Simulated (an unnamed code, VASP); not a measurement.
ZrO2 in VASP and in the unnamed code

```
Zr O
1.0
     0.00000    2.43360    2.73780
     2.43360    0.00000    2.73780
     2.43360    2.43360    0.00000
Zr O
1 2
Direct
  0.00000 0.00000 0.00000
  0.25000 0.25000 0.25000
  0.75000 0.75000 0.75000
```

Change from the starting cell: strain -0.040 along x and y, +0.080 along z, atoms carried along.

Alike in both runs: task single point; functional PBE; k mesh 8 × 8 × 8; occupations gaussian, width 0.05 eV; no spin polarisation.

```csv
,VASP,unnamed code
version,VASP 6.6.1,unnamed code
potentials or method,"VASP PAW PBE potentials, release 64 (Zr_sv, O), cutoff 520 eV","scalar-relativistic, plane waves, PAW"
valence electrons in the cell,24,24
```

The unnamed code gave:

```
gap on the k mesh at the Fermi level (eV)                     : 1.96
least direct gap on the mesh (eV)                             : 2.48
pressure (GPa)                                                : 8.5
traceless stress, the component that is largest in VASP (GPa) : -35.89
```

Estimate VASP's values.

gap on the k mesh at the Fermi level (eV): 1.95; least direct gap on the mesh (eV): 2.47; pressure (GPa): 8.8; traceless stress, the component that is largest in VASP (GPa): -35.86.

The functional is the same, so the differences come from potentials, cutoffs and numerics.

How long it took:

|  | VASP | unnamed code |
| --- | --- | --- |
| wall time | not given | 2.2 s |
| run on | 1 core | 1 thread |
| processor | AMD EPYC 7R13 (Zen 3) | Arm Neoverse V1 |
| launch command | `mpirun -np 1 vasp_std > vasp.out` | `dft run input.yaml --threads 1 --pin off --max-ram 2560MiB --backend cpu --events-out ev --progress --plain --runs-dir out` |

Each run was timed once on a host shared with other jobs, which can slow it. A time includes anything else that the run computed. The unnamed code was a development build. These times show the scale of the cost.
